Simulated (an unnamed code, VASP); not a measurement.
## Two plane-wave programs on NaTaO

```
Na Ta O
1.0
     3.44504    0.00000    0.00000
    -1.72252    2.98349    0.00000
     0.00000    0.00000   11.64825
Na Ta O
2 2 2
Direct
  0.00000 0.00000 0.50000
  0.00000 0.00000 0.00000
  0.66667 0.33333 0.75000
  0.33333 0.66667 0.25000
  0.33333 0.66667 0.75000
  0.66667 0.33333 0.25000
```

Alike in both runs: functional PBE; k mesh 5 × 5 × 2; occupations gaussian, width 0.2 eV; no spin polarisation.

The unnamed code relaxed the structure, and its values are those at the end. VASP's run is a single point on that final structure, the one shown.

|  | VASP | unnamed code |
| --- | --- | --- |
| version | VASP 6.6.1 | unnamed code |
| potentials or method | VASP PAW PBE potentials, release 64 (Na_sv, Ta_sv_GW, O) | scalar-relativistic, plane waves, PAW |
| plane-wave cutoff (eV) | 1130 | 420 |
| valence electrons in the cell | 56 | 56 |

|  | VASP | unnamed code | unnamed code less VASP |
| --- | --- | --- | --- |
| gap on the k mesh at the Fermi level (eV) | none | none | - |
| pressure (GPa) | 0.1 | 0.2 | +0.08 |

A gap of «none» marks a metal or a gap that the smearing closes. The functional is the same, so the differences come from potentials, cutoffs and numerics.

The k mesh is coarse, so the values compare programs but aren't converged. Spin-orbit coupling is off throughout.

Run times:

|  | unnamed code | VASP |
| --- | --- | --- |
| wall time | 35 s | not given |
| run on | 1 thread | 1 core |
| processor | Arm Neoverse V1 | Intel Xeon Platinum 8375C (Ice Lake) |
| launch command | `dft run input.yaml --threads 1 --pin off --max-ram 2560MiB --backend cpu --events-out ev --progress --plain --runs-dir out` | `mpirun -np 1 vasp_std > vasp.out` |

Each time is that of a single run on a shared host, so it is rough. The unnamed code's time covers its whole relaxation, of 16 steps. The unnamed code was a development build. These times show the scale of the cost.
